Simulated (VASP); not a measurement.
# Zn2GeN (Cmmm) in VASP: single point with PBE

Aim: the single point of Zn2GeN with PBE.

All numbers are computed with VASP 6.6.1; they aren't measurements. Logs are shortened: lines on timing, memory, paths and dates and some standing lists are left out, and cuts for length are marked.

### Step 1. The cell of the first run

Symmetry: Cmmm, No. 65, orthorhombic system. The conventional cell has a = 4.769 Å, b = 4.778 Å, c = 6.140 Å, α = 90.00°, β = 90.00°, γ = 90.00°. Within 2.5 Å of Zn (site symmetry mm2) lie 1 N at 1.92 Å and 1 Zn at 2.31 Å. Ge (site symmetry mmm) has 4 N at 2.38 to 2.39 Å and 8 Zn at 3.06 Å within 3.2 Å. Within 2.5 Å of N (site symmetry mmm) lie 2 Zn at 1.92 Å and 4 Ge at 2.38 to 2.39 Å.

### Step 2. Single point, PBE

The input, INCAR:

```
SYSTEM = Zn2GeN
PREC = Accurate
ENCUT = 520
EDIFF = 1E-7
ISMEAR = 0
SIGMA = 0.2
LREAL = .False.
LASPH = .True.
NELM = 80
ALGO = Normal
ISIF = 2
LWAVE = .False.
LCHARG = .False.
GGA = PE
NBANDS = 53
```

The input, KPOINTS:

```
Automatic mesh
0
Gamma
  6 4 4
  0 0 0
```

The input, POSCAR:

```
Zn2GeN
1.0
   -2.3847151777      2.3888297258      0.0000000000
    0.0000000000      0.0000000000     -6.1402653854
   -4.7694303554     -4.7776594515      0.0000000000
Zn Ge N
4 2 2
Direct
    0.5000000000      0.8121866900      0.7500000000
    0.5000000000      0.8121866900      0.2500000000
    0.5000000000      0.1878133100      0.7500000000
    0.5000000000      0.1878133100      0.2500000000
    0.0000000000      0.5000000000      1.0000000000
    0.0000000000      0.5000000000      0.5000000000
    0.5000000000      0.5000000000      0.7500000000
    0.5000000000      0.5000000000      0.2500000000
```

Potentials or basis: VASP PAW PBE potentials, release 64 (Zn, Ge_d, N).

Run with:

```console
cat potpaw_PBE.64/Zn/POTCAR potpaw_PBE.64/Ge_d/POTCAR potpaw_PBE.64/N/POTCAR > POTCAR
mpirun -np 1 vasp_std > vasp.out
```

OUTCAR:

```text
SYSTEM = Zn2GeN
   PREC = Accurate
   ENCUT = 520
   EDIFF = 1E-7
   ISMEAR = 0
   LREAL = .False.
   LASPH = .True.
   NELM = 80
   ISIF = 2
   GGA = PE

 ion  position               nearest neighbor table
   1  0.500  0.812  0.750-   7 1.92   3 2.31
   2  0.500  0.812  0.250-   8 1.92   4 2.31
   3  0.500  0.188  0.750-   7 1.92   1 2.31
   4  0.500  0.188  0.250-   8 1.92   2 2.31
   5  0.000  0.500  0.000-
   6  0.000  0.500  0.500-
   7  0.500  0.500  0.750-   1 1.92   3 1.92
   8  0.500  0.500  0.250-   2 1.92   4 1.92

  LATTYP: Found a simple monoclinic cell.
 ALAT       =     3.3754072254
 B/A-ratio  =     1.8191183982
 C/A-ratio  =     2.0000000000
 COS(beta)  =    -0.0017238950

  Lattice vectors:

 A1 = (  -2.3847151777,   2.3888297258,   0.0000000000)
 A2 = (   0.0000000000,   0.0000000000,  -6.1402653854)
 A3 = (  -4.7694303554,  -4.7776594515,   0.0000000000)

Analysis of symmetry for initial positions (statically):
=====================================================================
 Subroutine PRICEL returns following result:

  LATTYP: Found a base centered orthorhombic cell.
 ALAT       =     4.7694303554
 B/A-ratio  =     1.0017253834
 C/A-ratio  =     1.2874211232

  Lattice vectors:

 A1 = (  -2.3847151777,  -2.3888297257,   0.0000000000)
 A2 = (  -2.3847151777,   2.3888297258,   0.0000000000)
 A3 = (   0.0000000000,   0.0000000000,  -6.1402653854)

   2 primitive cells build up your supercell.

 Routine SETGRP: Setting up the symmetry group for a
 simple monoclinic supercell.

 Subroutine GETGRP returns: Found  4 space group operations
 (whereof  4 operations were pure point group operations)
 out of a pool of  4 trial point group operations.

The static configuration has the point symmetry C_2h.

Analysis of symmetry for dynamics (positions and initial velocities):
=====================================================================
 Subroutine PRICEL returns following result:

  LATTYP: Found a base centered orthorhombic cell.
 ALAT       =     4.7694303554
 B/A-ratio  =     1.0017253834
 C/A-ratio  =     1.2874211232

  Lattice vectors:

 A1 = (  -2.3847151777,  -2.3888297257,   0.0000000000)
 A2 = (  -2.3847151777,   2.3888297258,   0.0000000000)
 A3 = (   0.0000000000,   0.0000000000,  -6.1402653854)

   2 primitive cells build up your supercell.

 Routine SETGRP: Setting up the symmetry group for a
 simple monoclinic supercell.

 Subroutine GETGRP returns: Found  4 space group operations
 (whereof  4 operations were pure point group operations)
 out of a pool of  4 trial point group operations.

The dynamic configuration has the point symmetry C_2h.

 Subroutine INISYM returns: Found  4 space group operations
 (whereof  4 operations are pure point group operations),
 and found     2 'primitive' translations

----------------------------------------------------------------------------------------

                                     Primitive cell

  volume of cell :      69.9582

  direct lattice vectors                    reciprocal lattice vectors
    -2.384715178 -2.388829726  0.000000000    -0.209668645 -0.209307509  0.000000000
    -2.384715178  2.388829726  0.000000000    -0.209668645  0.209307509  0.000000000
     0.000000000  0.000000000 -6.140265385     0.000000000  0.000000000 -0.162859410

  length of vectors
     3.375407225  3.375407225  6.140265385     0.296260990  0.296260990  0.162859410

  position of ions in fractional coordinates (direct lattice)
     0.500000000  0.500000000  0.812186690
     0.500000000  0.500000000  0.187813310
     0.000000000  0.000000000  0.500000000
     0.500000000  0.500000000  0.500000000

  ion indices of the primitive-cell ions
   primitive index   ion index
                 1           1
                 2           3
                 3           5
                 4           7

----------------------------------------------------------------------------------------

 KPOINTS: Automatic mesh

Automatic generation of k-mesh.
 Grid dimensions read from file:
 generate k-points for:    6    4    4

 Generating k-lattice:

  Cartesian coordinates                     Fractional coordinates (reciprocal lattice)
    -0.034944774  0.034884585  0.000000000     0.166666667  0.000000000  0.000000000
     0.000000000  0.000000000 -0.040714853     0.000000000  0.250000000  0.000000000
    -0.026208581 -0.026163439  0.000000000     0.000000000  0.000000000  0.250000000

  Length of vectors
     0.049376832  0.040714853  0.037032624

  Shift w.r.t. Gamma in fractional coordinates (k-lattice)
     0.000000000  0.000000000  0.000000000

 Subroutine IBZKPT returns following result:
 ===========================================

 Found     42 irreducible k-points:

 Following reciprocal coordinates:
            Coordinates               Weight
  0.000000  0.000000  0.000000      1.000000
  0.166667  0.000000 -0.000000      2.000000
  0.333333  0.000000 -0.000000      2.000000
  0.500000  0.000000 -0.000000      1.000000
  0.000000  0.250000  0.000000      2.000000
  0.166667  0.250000 -0.000000      4.000000
[... 16 lines left out ...]
 -0.333333  0.250000  0.250000      4.000000
 -0.166667  0.250000  0.250000      4.000000
 [... further k-points ...]
   k-points           NKPTS =     42   k-points in BZ     NKDIM =     42   number of bands    NBANDS=     53
   number of dos      NEDOS =    301   number of ions     NIONS =      8
   total plane-waves  NPLWV =  67200
   dimension x,y,z NGX =    28 NGY =   48 NGZ =   50
   dimension x,y,z NGXF=    56 NGYF=   96 NGZF=  100
   ions per type =               4   2   2
   NGX,Y,Z   is equivalent  to a cutoff of  13.79, 13.00, 12.31 a.u.
   NGXF,Y,Z  is equivalent  to a cutoff of  27.58, 25.99, 24.63 a.u.
 SYSTEM =  Zn2GeN
   PREC   = accura    normal or accurate (medium, high low for compatibility)
   ISTART =      0    job   : 0-new  1-cont  2-samecut
   ICHARG =      2    charge: 1-file 2-atom 10-const
   ISPIN  =      1    spin polarized calculation?
   LNONCOLLINEAR =      F non collinear calculations
   LSORBIT =      F    spin-orbit coupling
   LASPH  =      T    aspherical Exc in radial PAW
   ENCUT  =  520.0 eV  38.22 Ry    6.18 a.u.   6.28 11.42 12.55*2*pi/ulx,y,z
   NELM   =     80;   NELMIN=  2; NELMDL= -5     # of ELM steps
   EDIFF  = 0.1E-06   stopping-criterion for ELM
   LREAL  =      F    real-space projection
   EDIFFG = 0.1E-05   stopping-criterion for IOM
   NSW    =      0    number of steps for IOM
   IBRION =     -1    ionic relax: 0-MD 1-quasi-New 2-CG
   NFREE  =      0    steps in history (QN), initial steepest desc. (CG)
   ISIF   =      2    stress and relaxation
   ISYM   =      2    0-nonsym 1-usesym 2-fastsym
   POTIM  = 0.5000    time-step for ionic-motion
   TEBEG  =    0.0;   TEEND  =   0.0 temperature during run
   PSTRESS=    0.0 pullay stress
   NELECT =      86.0000    total number of electrons
   NUPDOWN=      -1.0000    fix difference up-down
   EMIN   =  10.00;   EMAX   =-10.00  energy-range for DOS
   EFERMI =   0.00;   METHOD = LEGACY
   ISMEAR =     0;   SIGMA  =   0.20  broadening in eV -4-tet -1-fermi 0-gaus
   EFERMI_NEDOS =   21; number of points for ismear=-14 and -15
   IALGO  =     38    algorithm
   IMIX   =      4    mixing-type and parameters
     AMIX     =   0.40;   BMIX     =  1.00
     AMIX_MAG =   1.60;   BMIX_MAG =  1.00
  volume/ion in A,a.u.               =      17.49       118.03
  Fermi-wavevector in a.u.,A,eV,Ry     =   1.391932  2.630370 26.360945  1.937475
  Thomas-Fermi vector in A             =   2.515724
   LORBIT       =      0    0 simple, 1 ext, 2 COOP (PROOUT), +10 PAW based schemes
   GGA     = PE    functional components
   LHFCALC =     F    Hartree Fock is set to
   AEXX    =    0.0000 exact exchange contribution
   IVDW    =     0    specifies the selected vdW correction
   LEPSILON=     F    determine dielectric tensor
   LRPA    =     F    only Hartree local field effects (RPA)
 non-spin polarized calculation
 Gauss-broadening in eV      SIGMA  =   0.20
  energy-cutoff  :      520.00
  volume of cell :      139.92
 maximum number of plane-waves:      3802
 NGX is ok and might be reduce to    28
   NGX = 13   NGY = 23   NGZ = 25

 number of electron      85.9999964 magnetization

 Free energy of the ion-electron system (eV)
  ---------------------------------------------------
  ext. energy  EPLUGINS =         0.00000000
  ---------------------------------------------------
  free energy    TOTEN  =       -25.68804753 eV

  energy without entropy =      -25.62066853  energy(sigma->0) =      -25.65435803

 E-fermi :   2.8154     XC(G=0): -10.2272

 val. band max:        2.8085720980   @ k =  -0.3333   0.5000   0.2500
 cond. band min:       2.8210500205   @ k =   0.3333   0.5000   0.2500
 fundamental gap:      0.0124779225
 Fermi energy:         2.8153606138

 k-point     1 :       0.0000    0.0000    0.0000
  band No.  band energies     occupation
      1     -21.7153      2.00000
      2     -21.6971      2.00000
      3     -21.6967      2.00000
      4     -21.6817      2.00000
      5     -21.6622      2.00000
      6     -21.6526      2.00000
[... 45 lines left out ...]
     52       9.2313      0.00000
     53       9.3389      0.00000

 k-point     2 :       0.1667    0.0000   -0.0000
  band No.  band energies     occupation
      1     -21.7102      2.00000
      2     -21.7045      2.00000
      3     -21.6896      2.00000
      4     -21.6856      2.00000
      5     -21.6617      2.00000
      6     -21.6530      2.00000
[... 45 lines left out ...]
     52       8.7246      0.00000
     53       9.3805      0.00000
[... 1174 lines left out ...]
     52       8.0138      0.00000
     53       8.3223      0.00000

 k-point    24 :      -0.1667    0.2500    0.2500
  band No.  band energies     occupation
      1     -21.7067      2.00000
      2     -21.7018      2.00000
      3     -21.6922      2.00000
      4     -21.6884      2.00000
      5     -21.6602      2.00000
      6     -21.6532      2.00000
[... 45 lines left out ...]
     52       8.2148      0.00000
     53       8.4468      0.00000

 [... further k-points ...]

------------------------ aborting loop because EDIFF is reached ----------------------------------------

  FORCE on cell =-STRESS in cart. coord.  units (eV):
  Direction    XX          YY          ZZ          XY          YZ          ZX
  --------------------------------------------------------------------------------------
  -------------------------------------------------------------------------------------
  Total        0.1273546      0.1149296      0.8133654     -0.7726630      0.0000000      0.0000000
  in kB        1.4583313      1.3160536      9.3138111     -8.8477299      0.0000000      0.0000000
  external PRESSURE =       4.0293987 kB  Pullay stress =       0.0000000 kB

 VOLUME and BASIS-vectors are now :
 -----------------------------------------------------------------------------
  energy-cutoff  :      520.00
  volume of cell :      139.92
      direct lattice vectors                 reciprocal lattice vectors
    -2.384715178  2.388829726  0.000000000    -0.209668645  0.209307509  0.000000000
     0.000000000  0.000000000 -6.140265385     0.000000000  0.000000000 -0.162859410
    -4.769430355 -4.777659451  0.000000000    -0.104834322 -0.104653755  0.000000000

 POSITION                                       TOTAL-FORCE (eV/Angst)
 -----------------------------------------------------------------------------------
     -4.76943     -2.38883     -4.98704         0.000000      0.000000     -0.050462
     -2.38472      0.00000     -4.98704         0.000000     -0.000000     -0.050462
     -4.76943     -2.38883     -1.15322        -0.000000      0.000000      0.050462
     -2.38472      0.00000     -1.15322        -0.000000     -0.000000      0.050462
      0.00000      0.00000     -3.07013         0.000000      0.000000     -0.000000
     -2.38472     -2.38883     -3.07013         0.000000      0.000000     -0.000000
     -4.76943     -2.38883     -3.07013         0.000000      0.000000     -0.000000
     -2.38472      0.00000     -3.07013         0.000000      0.000000     -0.000000
 -----------------------------------------------------------------------------------
    total drift:                               -0.000000     -0.000000     -0.000000

  FREE ENERGIE OF THE ION-ELECTRON SYSTEM (eV)
  ---------------------------------------------------
  free  energy   TOTEN  =       -25.6880475321 eV

  energy  without entropy=      -25.6206685255  energy(sigma->0) =      -25.65435803
```

Run time: 3.9 min. Hardware: 1 thread of Intel Xeon Platinum 8488C (Sapphire Rapids), shared host; peak memory 0.4 GiB.

What came out:

```
Free energy            : -25.6880 eV
Pressure               : 0.4 GPa
Largest force          : 0.050 eV/Å
Band gap on the k mesh : zero (bands 43 and 44 overlap by 2.12 eV)
```

Forces on the atoms (eV/Å):
```
Zn   0.000  0.000 -0.050
Zn   0.000  0.000 -0.050
Zn   0.000  0.000  0.050
Zn   0.000  0.000  0.050
Ge   0.000  0.000  0.000
Ge   0.000  0.000  0.000
N    0.000  0.000  0.000
N    0.000  0.000  0.000
```
